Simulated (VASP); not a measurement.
Write the native input for VASP 6.6.1 that does the following.

| Quantity | Value |
| --- | --- |
| Task | single point |
| Functional | PBE |
| Potentials or basis | VASP PAW PBE potentials, release 64 (Nb_sv, Te) |
| Cutoff | 500 eV |
| k mesh | 6 × 6 × 4 |
| Occupations | gaussian, width 0.1 eV |
| Spin | collinear spin |
| Starting moments | [1.0, 0.0] μB |
| Dipole correction | no |
| Further INCAR settings | ALGO = Normal; EDIFF = 1e-06; NBANDS = 20 |

The structure of NbTe lies in POSCAR:

```
NbTe
1.0
    1.7546202186     -2.7042834349      0.0000000000
    1.7546202186      2.7042834349      0.0000000000
    0.0000000000      0.0000000000      4.5179228861
Nb Te
1 1
Direct
    0.0000000000      0.0000000000      0.0000000000
    0.5000000000      0.5000000000      0.5000000000
```

The cell was generated, and may not be a known phase.

These files were run (other wordings do the same):

INCAR

```
SYSTEM = NbTe
PREC     = Accurate       ! precision mode
ENCUT    = 500            ! plane-wave cutoff, eV
EDIFF    = 1E-6           ! SCF threshold, eV
ISMEAR   = 0              ! smearing method
SIGMA    = 0.1            ! smearing width, eV
LREAL    = .FALSE.        ! projectors in reciprocal space
LASPH    = .TRUE.         ! aspherical terms in the spheres
NELM     = 200            ! most SCF steps
ALGO     = Normal         ! electronic algorithm
ISIF     = 2              ! what is computed and relaxed
LWAVE    = .FALSE.        ! write WAVECAR
LCHARG   = .TRUE.         ! write CHGCAR
ISPIN    = 2              ! spin polarisation
MAGMOM   = 1 0            ! initial moments
LORBIT   = 11             ! projections on sites
LMAXMIX  = 4              ! l up to which the mixer works
GGA      = PE             ! functional
LELF     = .TRUE.         ! ELF
LVHAR    = .TRUE.       
NBANDS   = 20             ! bands
GGA_COMPAT= .FALSE.
```

KPOINTS

```
Automatic mesh
0
G
  6 6 4
  0 0 0
```

Potentials or basis: VASP PAW PBE potentials, release 64 (Nb_sv, Te).

The run is started by

```console
$ cat potpaw_PBE.64/Nb_sv/POTCAR potpaw_PBE.64/Te/POTCAR > POTCAR
$ mpirun -np 1 vasp_std > vasp.out
```

Results of the run:

```yaml
Pressure: -0.2 GPa
Net_moment: 0.00 μB per cell
Valence_electrons_inside_the_program's_atomic_spheres: Nb 10.60; Te 3.41
```

Run time: 72 s on 1 thread of Intel Xeon 8481C, with other jobs on the host, peak memory 0.2 GiB.
